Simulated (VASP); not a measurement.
**Ag: single point with PBEsol**

Ag:

```
Ag
1.0
     0.00000    2.04275    2.04275
     2.04275    0.00000    2.04275
     2.04275    2.04275    0.00000
Ag
1
Direct
  0.00000 0.00000 0.00000
```

```json
{
 "Program": "VASP 6.6.1",
 "Task": "single point",
 "Functional": "PBEsol",
 "Potentials or basis": "VASP PAW PBE potentials, release 64 (Ag)",
 "Cutoff": "500 eV",
 "k mesh": "9 × 9 × 9",
 "Occupations": "methfessel-paxton, width 0.1 eV",
 "Spin": "no spin polarisation",
 "Dipole correction": "no",
 "Further INCAR settings": "ALGO = Normal; EDIFF = 1e-06; NBANDS = 12"
}
```

```yaml
Pressure: -2.9 GPa
Band_gap_on_the_k_mesh: zero (an odd number of electrons rules out a gap without spin polarisation)
```

Levels at points of the mesh, in eV from the Fermi level:
```tsv
k point	band 4	band 5	band 6	band 7	band 8	band 9
(0.00, 0.00, 0.00)	-5.12	-4.07	-4.07	15.64	19.21	19.21
```

Wall time 5.6 s on 1 thread of Intel Xeon 8481C, with other jobs on the host, peak memory 0.14 GiB.

Caveat: the PAW data sets were made with another functional, which shifts forces and pressure a little.
